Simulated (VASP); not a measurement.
# CoNiO2 (P4/mmm) in VASP: a series of runs

The runs below take CoNiO2 through single point, with PBEsol.

Everything below comes from runs of VASP 6.6.1. Logs are shortened: lines on timing, memory, paths and dates and some standing lists are left out, and cuts for length are marked.

## Step 1: The cell of the first run

The structure is tetragonal, space group P4/mmm (No. 123). The conventional cell has a = 2.864 Å, b = 2.864 Å, c = 4.065 Å, α = 90.00°, β = 90.00°, γ = 90.00°. Ni (site symmetry 4/mmm) has 6 O at 2.03 Å within 2.7 Å. Co (site symmetry 4/mmm) has 6 O at 2.03 Å within 2.7 Å. Within 2.7 Å of O (site symmetry 4/mmm) lie 4 Co at 2.03 Å and 2 Ni at 2.03 Å. O (site symmetry 4/mmm) has 4 Ni at 2.03 Å and 2 Co at 2.03 Å within 2.7 Å.

## Step 2: Single point, PBEsol, collinear spin, ferromagnetic start

Contents of INCAR:

```
  ALGO = Normal
  EDIFF = 1E-6
  ENCUT = 520
  GGA = PS
  ISIF = 2
  ISMEAR = -1
  ISPIN = 2
  LASPH = T
  LCHARG = F
  LMAXMIX = 4
  LORBIT = 11
  LREAL = F
  LWAVE = F
  MAGMOM = 1 2 0 0
  NBANDS = 28
  NELM = 150
  PREC = Accurate
  SIGMA = 0.05
```

Contents of KPOINTS:

```
k-points
0
Gamma
  9 9 6
```

Contents of POSCAR:

```
CoNiO2
1.0
    2.8640859530      0.0000000000      0.0000000000
    0.0000000000      2.8640859530      0.0000000000
    0.0000000000      0.0000000000      4.0651817836
Ni Co O
1 1 2
Direct
    0.0000000000      0.0000000000      0.0000000000
    0.5000000000      0.5000000000      0.5000000000
    0.0000000000      0.0000000000      0.5000000000
    0.5000000000      0.5000000000      0.0000000000
```

Potentials or basis: VASP PAW PBE potentials, release 64 (Ni, Co, O).

On the command line:

```console
cat potpaw_PBE.64/Ni/POTCAR potpaw_PBE.64/Co/POTCAR potpaw_PBE.64/O/POTCAR > POTCAR
mpirun -np 1 vasp_std > vasp.out
```

OUTCAR:

```text
EDIFF = 1E-6
   ENCUT = 520
   GGA = PS
   ISIF = 2
   ISMEAR = -1
   ISPIN = 2
   LASPH = T
   LORBIT = 11
   LREAL = F
   NELM = 150
   PREC = Accurate

 ion  position               nearest neighbor table
   1  0.000  0.000  0.000-   4 2.03   4 2.03   4 2.03   4 2.03   3 2.03   3 2.03   2 2.87   2 2.87
                             2 2.87   2 2.87   2 2.87   2 2.87   2 2.87   2 2.87
   2  0.500  0.500  0.500-   3 2.03   3 2.03   3 2.03   3 2.03   4 2.03   4 2.03   1 2.87   1 2.87
                             1 2.87   1 2.87   1 2.87   1 2.87   1 2.87   1 2.87
   3  0.000  0.000  0.500-   2 2.03   2 2.03   2 2.03   2 2.03   1 2.03   1 2.03
   4  0.500  0.500  0.000-   1 2.03   1 2.03   1 2.03   1 2.03   2 2.03   2 2.03

  LATTYP: Found a simple tetragonal cell.
 ALAT       =     2.8640859530
 C/A-ratio  =     1.4193644501

  Lattice vectors:

 A1 = (   2.8640859530,   0.0000000000,   0.0000000000)
 A2 = (   0.0000000000,   2.8640859530,   0.0000000000)
 A3 = (   0.0000000000,   0.0000000000,   4.0651817836)

Analysis of symmetry for initial positions (statically):
=====================================================================
 Subroutine PRICEL returns:
 Original cell was already a primitive cell.

 Routine SETGRP: Setting up the symmetry group for a
 simple tetragonal supercell.

 Subroutine GETGRP returns: Found 16 space group operations
 (whereof 16 operations were pure point group operations)
 out of a pool of 16 trial point group operations.

The static configuration has the point symmetry D_4h.

Analysis of symmetry for dynamics (positions and initial velocities):
=====================================================================
 Subroutine PRICEL returns:
 Original cell was already a primitive cell.

 Routine SETGRP: Setting up the symmetry group for a
 simple tetragonal supercell.

 Subroutine GETGRP returns: Found 16 space group operations
 (whereof 16 operations were pure point group operations)
 out of a pool of 16 trial point group operations.

The dynamic configuration has the point symmetry D_4h.

Analysis of structural, dynamic, and magnetic symmetry:
=====================================================================
 Subroutine PRICEL returns:
 Original cell was already a primitive cell.
[... 134 lines left out ...]
  Fermi-wavevector in a.u.,A,eV,Ry     =   1.597759  3.019327 34.733429  2.552835
  Thomas-Fermi vector in A             =   2.695315
   LORBIT       =     11    0 simple, 1 ext, 2 COOP (PROOUT), +10 PAW based schemes
   GGA     = PS    functional components
   LHFCALC =     F    Hartree Fock is set to
   AEXX    =    0.0000 exact exchange contribution
   IVDW    =     0    specifies the selected vdW correction
   LEPSILON=     F    determine dielectric tensor
   LRPA    =     F    only Hartree local field effects (RPA)
 spin polarized calculation
  energy-cutoff  :      520.00
  volume of cell :       33.35
 maximum number of plane-waves:       912
 NGX is ok and might be reduce to    24

 number of electron      31.0000013 magnetization       2.6862246

 Free energy of the ion-electron system (eV)
  ---------------------------------------------------
  ext. energy  EPLUGINS =         0.00000000
  ---------------------------------------------------
  free energy    TOTEN  =       -26.33823464 eV

  energy without entropy =      -26.29885156  energy(sigma->0) =      -26.31854310

 E-fermi :   9.5259     XC(G=0): -13.5047

 val. band max:        9.5243559762   @ k =   0.1111   0.1111   0.5000
 cond. band min:       9.5259296400   @ k =   0.4444   0.3333   0.0000
 fundamental gap:      0.0015736638
 Fermi energy:         9.5258983488

 spin component 1

 k-point     1 :       0.0000    0.0000    0.0000
  band No.  band energies     occupation
      1     -12.0005      1.00000
      2     -10.3444      1.00000
      3       1.5138      1.00000
      4       4.3700      1.00000
      5       4.3700      1.00000
      6       5.5927      1.00000
[... 709 lines left out ...]
     26      25.4666      0.00000
     27      30.5838      0.00000

 [... further k-points ...]

 spin component 2

 k-point     1 :       0.0000    0.0000    0.0000
  band No.  band energies     occupation
      1     -11.7854      1.00000
      2     -10.0923      1.00000
      3       1.6986      1.00000
      4       4.6043      1.00000
      5       4.6043      1.00000
      6       6.0150      1.00000
[... 709 lines left out ...]
     26      25.8514      0.00000
     27      30.8215      0.00000

 [... further k-points ...]

 [bands above 27 left out]

------------------------ aborting loop because EDIFF is reached ----------------------------------------

  FORCE on cell =-STRESS in cart. coord.  units (eV):
  Direction    XX          YY          ZZ          XY          YZ          ZX
  --------------------------------------------------------------------------------------
  -------------------------------------------------------------------------------------
  Total        2.0732632      2.0732632      2.0257957      0.0000000      0.0000000      0.0000000
  in kB       99.6122981     99.6122981     97.3316681      0.0000000      0.0000000      0.0000000
  external PRESSURE =      98.8520881 kB  Pullay stress =       0.0000000 kB

 VOLUME and BASIS-vectors are now :
 -----------------------------------------------------------------------------
  energy-cutoff  :      520.00
  volume of cell :       33.35
      direct lattice vectors                 reciprocal lattice vectors
     2.864085953  0.000000000  0.000000000     0.349151533  0.000000000  0.000000000
     0.000000000  2.864085953  0.000000000     0.000000000  0.349151533  0.000000000
     0.000000000  0.000000000  4.065181784     0.000000000  0.000000000  0.245991459

 POSITION                                       TOTAL-FORCE (eV/Angst)
 -----------------------------------------------------------------------------------
      0.00000      0.00000      0.00000         0.000000      0.000000      0.000000
      1.43204      1.43204      2.03259         0.000000      0.000000      0.000000
      0.00000      0.00000      2.03259         0.000000      0.000000      0.000000
      1.43204      1.43204      0.00000         0.000000      0.000000      0.000000
 -----------------------------------------------------------------------------------
    total drift:                                0.000000     -0.000000     -0.000000

  FREE ENERGIE OF THE ION-ELECTRON SYSTEM (eV)
  ---------------------------------------------------
  free  energy   TOTEN  =       -26.3382346351 eV

  energy  without entropy=      -26.2988515633  energy(sigma->0) =      -26.31854310

 total charge

# of ion       s       p       d       tot
------------------------------------------
    1        0.362   0.474   8.417   9.254
    2        0.339   0.458   7.327   8.124
    3        1.559   3.428   0.000   4.986
    4        1.560   3.415   0.000   4.975
--------------------------------------------------
tot          3.820   7.774  15.745  27.339

 magnetization (x)

# of ion       s       p       d       tot
------------------------------------------
    1        0.009   0.009   0.599   0.617
    2        0.019   0.017   1.757   1.793
    3        0.025   0.102   0.000   0.128
    4        0.021   0.079   0.000   0.100
--------------------------------------------------
tot          0.075   0.207   2.356   2.639
```

stdout:

```text
POSCAR found type information on POSCAR NiCoO
 POSCAR found :  3 types and       4 ions
 scaLAPACK will be used
 -----------------------------------------------------------------------------
|                                                                             |
|                                                                             |
|     You enforced a specific xc type in the INCAR file but a different       |
|     I HOPE YOU KNOW WHAT YOU ARE DOING!                                     |
|                                                                             |
 -----------------------------------------------------------------------------

 LDA part: xc-table for (Slater+PW92), standard interpolation
 POSCAR, INCAR and KPOINTS ok, starting setup
 FFT: planning ... GRIDC
 FFT: planning ... GRID_SOFT
 FFT: planning ... GRID
 WAVECAR not read
 entering main loop
```

Wall time 2.1 min (1 thread of Intel Xeon 8481C, shared host); peak memory 0.23 GiB.

Results:

- Free energy: -26.3382 eV
- Pressure: 9.9 GPa
- Net moment: 2.69 μB per cell
- Site moments: Ni +0.62; Co +1.79; O +0.13, +0.10 μB
- Valence electrons inside the program's atomic spheres: Ni 9.25; Co 8.12; O 4.99, 4.97

Stress tensor (GPa, compression positive):
```
9.96 0.00 0.00
0.00 9.96 0.00
0.00 0.00 9.73
```

Caveat: the cell stands under pressure; the PAW data sets were made with another functional, which shifts forces and pressure a little; semilocal functionals often make such compounds metallic where correlation or magnetic order opens a gap, which also shifts bond lengths. With open d or f shells a metallic result of PBEsol can be an artefact of self-interaction; +U or a hybrid may open a gap.

## Step 3: Single point, PBEsol, collinear spin, ferromagnetic start

This run uses another cell than the first one, of 8.53 Å³/atom.

Contents of INCAR:

```
SYSTEM = CoNiO2
PREC     = Accurate       ! precision mode
ENCUT    = 520            ! plane-wave cutoff, eV
EDIFF    = 1E-6           ! SCF threshold, eV
ISMEAR   = -1             ! smearing method
SIGMA    = 0.05           ! smearing width, eV
LREAL    = .FALSE.        ! projectors in reciprocal space
LASPH    = .TRUE.         ! aspherical terms in the spheres
NELM     = 150            ! most SCF steps
ALGO     = Normal         ! electronic algorithm
ISIF     = 2              ! what is computed and relaxed
LWAVE    = .FALSE.        ! write WAVECAR
LCHARG   = .FALSE.        ! write CHGCAR
ISPIN    = 2              ! spin polarisation
MAGMOM   = 1 2 0 0        ! initial moments
LORBIT   = 11             ! projections on sites
LMAXMIX  = 4              ! l up to which the mixer works
GGA      = PS             ! functional
NBANDS   = 28             ! bands
```

Contents of KPOINTS:

```
regular mesh
0
G
  9 9 6
  0 0 0
```

Contents of POSCAR:

```
CoNiO2
1.0
    2.8814017691      0.0000000000      0.0000000000
    0.0000000000      2.8814017691      0.0000000000
    0.0000000000      0.0000000000      4.1110924504
Ni Co O
1 1 2
Direct
    0.0000000000      0.0000000000      0.0000000000
    0.5000000000      0.5000000000      0.5000000000
    0.0000000000      0.0000000000      0.5000000000
    0.5000000000      0.5000000000      0.0000000000
```

Potentials or basis: VASP PAW PBE potentials, release 64 (Ni, Co, O).

On the command line:

```console
cat potpaw_PBE.64/Ni/POTCAR potpaw_PBE.64/Co/POTCAR potpaw_PBE.64/O/POTCAR > POTCAR
mpirun -np 1 vasp_std > vasp.out
```

Wall time 2.8 min (1 thread of Intel Xeon 8481C, shared host); peak memory 0.23 GiB.

It converged, with:

| Item | Value |
| --- | --- |
| Free energy | -26.3740 eV |
| Pressure | 4.6 GPa |
| Net moment | 2.86 μB per cell |
| Site moments | Ni +0.65; Co +1.91; O +0.14, +0.11 μB |
| Valence electrons inside the program's atomic spheres | Ni 9.20; Co 8.07; O 4.97, 4.96 |

Stress tensor (GPa, compression positive):
```
4.75 0.00 0.00
0.00 4.75 0.00
0.00 0.00 4.27
```

Levels at points of the mesh, in eV from the Fermi level:
Spin up:
```
           k point  band 15  band 16  band 17  band 18  band 19  band 20  band 21  band 22
(0.00, 0.00, 0.00)    -2.08    -1.36    -1.19    -1.19     1.75     6.67    10.56    12.44
(0.00, 0.00, 0.50)    -1.22    -1.22    -1.04    -0.82     5.54     5.70    13.47    13.57
```
Spin down:
| k point | band 10 | band 11 | band 12 | band 13 | band 14 | band 15 | band 16 | band 17 | band 18 | band 19 |
| --- | --- | --- | --- | --- | --- | --- | --- | --- | --- | --- |
| (0.00, 0.00, 0.00) | -1.72 | -1.72 | -1.65 | -1.13 | -1.03 | -0.15 | -0.15 | -0.09 | 0.63 | 2.01 |
| (0.00, 0.00, 0.50) | -2.11 | -1.07 | -0.79 | -0.79 | -0.16 | -0.05 | -0.05 | 0.06 | 1.10 | 5.84 |

Caveat: the cell stands under pressure; the PAW data sets were made with another functional, which shifts forces and pressure a little; semilocal functionals often make such compounds metallic where correlation or magnetic order opens a gap, which also shifts bond lengths.

## Step 4: Single point, PBEsol, collinear spin, ferromagnetic start

This run uses another cell than the first one, of 8.76 Å³/atom.

Contents of INCAR:

```
SYSTEM = CoNiO2
ALGO = Normal
EDIFF = 1E-6
ENCUT = 520
GGA = PS
ISIF = 2
ISMEAR = -1
ISPIN = 2
LASPH = .True.
LCHARG = .False.
LMAXMIX = 4
LORBIT = 11
LREAL = .False.
LWAVE = .False.
MAGMOM = 1 2 0 0
NBANDS = 28
NELM = 150
PREC = Accurate
SIGMA = 0.05
```

Contents of KPOINTS:

```
k-points
0
Gamma
  9 9 6
  0 0 0
```

Contents of POSCAR:

```
CoNiO2
1.0
    2.9019794226      0.0000000000      0.0000000000
    0.0000000000      2.9019794226      0.0000000000
    0.0000000000      0.0000000000      4.1628865469
Ni Co O
1 1 2
Direct
    0.0000000000      0.0000000000      0.0000000000
    0.5000000000      0.5000000000      0.5000000000
    0.0000000000      0.0000000000      0.5000000000
    0.5000000000      0.5000000000      0.0000000000
```

On the command line:

```console
cat potpaw_PBE.64/Ni/POTCAR potpaw_PBE.64/Co/POTCAR potpaw_PBE.64/O/POTCAR > POTCAR
mpirun -np 1 vasp_std > vasp.out
```

Wall time 2.9 min (1 thread of Intel Xeon 8481C, shared host); peak memory 0.23 GiB.

It converged, with:

```
Free energy                                           : -26.3868 eV
Pressure                                              : -0.5 GPa
Net moment                                            : 3.13 μB per cell
Site moments                                          : Ni +0.70; Co +2.08; O +0.17, +0.12 μB
Valence electrons inside the program's atomic spheres : Ni 9.15; Co 8.00; O 4.96, 4.95
```

Stress tensor (GPa, compression positive):
```
-0.37  0.00  0.00
 0.00 -0.37  0.00
 0.00  0.00 -0.72
```

Levels at points of the mesh, in eV from the Fermi level:
Spin up:
| k point | band 15 | band 16 | band 17 | band 18 | band 19 | band 20 | band 21 | band 22 |
| --- | --- | --- | --- | --- | --- | --- | --- | --- |
| (0.00, 0.00, 0.00) | -2.09 | -1.44 | -1.24 | -1.24 | 1.58 | 6.47 | 10.33 | 12.32 |
| (0.00, 0.00, 0.50) | -1.22 | -1.22 | -1.19 | -0.86 | 5.32 | 5.46 | 13.15 | 13.23 |
Spin down:
| k point | band 12 | band 13 | band 14 | band 15 | band 16 | band 17 |
| --- | --- | --- | --- | --- | --- | --- |
| (0.00, 0.00, 0.00) | -1.58 | -1.04 | -0.94 | -0.12 | -0.12 | -0.04 |
| (0.00, 0.00, 0.50) | -0.74 | -0.74 | -0.10 | -0.04 | -0.04 | 0.08 |

Caveat: the PAW data sets were made with another functional, which shifts forces and pressure a little; semilocal functionals often make such compounds metallic where correlation or magnetic order opens a gap, which also shifts bond lengths. With open d or f shells a metallic result of PBEsol can be an artefact of self-interaction; +U or a hybrid may open a gap.

## Step 5: The runs side by side

```tsv
cell	gap on the mesh (eV)	pressure (GPa)	moment (μB)
a = 2.864, b = 2.864, c = 4.065 Å, 4 atoms	none	9.9	2.69
a = 2.881, b = 2.881, c = 4.111 Å, 4 atoms	none	4.6	2.86
a = 2.902, b = 2.902, c = 4.163 Å, 4 atoms	none	-0.5	3.13
```

Alike in all rows: task single point; level PBEsol; potentials or basis VASP PAW PBE potentials, release 64 (Ni, Co, O); spin collinear, ferromagnetic start; k mesh 9 × 9 × 6; cutoff (eV) 520; smearing fermi-dirac 0.05 eV.

Caveats: the PAW data sets were made with another functional, which shifts forces and pressure a little; semilocal functionals often make such compounds metallic where correlation or magnetic order opens a gap, which also shifts bond lengths; the cell stands under pressure (at least some runs).

Total energies depend on the potentials used, so only differences within one code and one set of settings carry meaning.
